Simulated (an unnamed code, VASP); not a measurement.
# Si12O25: VASP beside the unnamed code

```
Si O
1.0
    -2.51041    4.34816    5.50927
     5.02082    0.00000    5.50927
     5.02082    8.69631    0.00000
Si O
12 25
Direct
  0.40070 0.93574 0.05259
  0.89355 0.44112 0.29553
  0.99290 0.01831 0.25965
  0.49166 0.53541 0.01615
  0.07986 0.59174 0.46211
  0.58710 0.10210 0.19762
  0.40755 0.93218 0.52805
  0.90932 0.43608 0.79141
  0.00458 0.01060 0.75429
  0.48695 0.50052 0.52740
  0.08177 0.59314 0.96469
  0.59291 0.07008 0.69863
  0.04319 0.48611 0.35961
  0.56004 0.02178 0.07263
  0.05656 0.82501 0.38494
  0.54060 0.33750 0.15415
  0.17733 0.04438 0.11437
  0.66836 0.51213 0.38217
  0.29816 0.49237 0.48561
  0.81149 0.00457 0.21176
  0.43095 0.70110 0.11143
  0.93642 0.20605 0.32363
  0.43854 0.01453 0.35188
  0.92062 0.55348 0.12265
  0.05173 0.48796 0.85816
  0.55832 0.01013 0.57014
  0.05039 0.82729 0.89077
  0.53204 0.30894 0.66255
  0.18117 0.01607 0.60589
  0.68355 0.47129 0.88500
  0.29979 0.50670 0.98793
  0.81260 0.00115 0.71632
  0.44589 0.69523 0.58121
  0.97704 0.20412 0.80323
  0.42901 0.99237 0.86474
  0.92237 0.56243 0.62209
  0.53924 0.77592 0.84152
```

Alike in both runs: task single point; functional PBE0; k mesh 1 × 1 × 1; occupations fermi-dirac, width 0.01 eV; no spin polarisation.

|  | VASP | unnamed code |
| --- | --- | --- |
| version | VASP 6.6.1 | unnamed code |
| potentials or method | VASP PAW PBE potentials, release 64 (Si, O) | plane-wave PAW DFT |
| plane-wave cutoff (eV) | 520 | 420 |
| valence electrons in the cell | 198 | 198 |

|  | VASP | unnamed code | unnamed code less VASP |
| --- | --- | --- | --- |
| gap on the k mesh at the Fermi level (eV) | 6.32 | 6.27 | -0.045 |
| rms of the force components (eV/Å) | 0.214 | 0.223 | +0.0089 |

The functional is the same, so the differences come from potentials, cutoffs and numerics.

Time and hardware:

- unnamed code: 12 s of wall time on 8 threads of an Arm Neoverse V2, started by `dft run input.yaml --threads 8 --pin off --max-ram 18841MiB --backend cpu --events-out ev --progress --plain --runs-dir out`.

Each run was timed once on a shared host, so it is rough. A time includes anything else that the run computed. The unnamed code was a development build. These times show the scale of the cost.
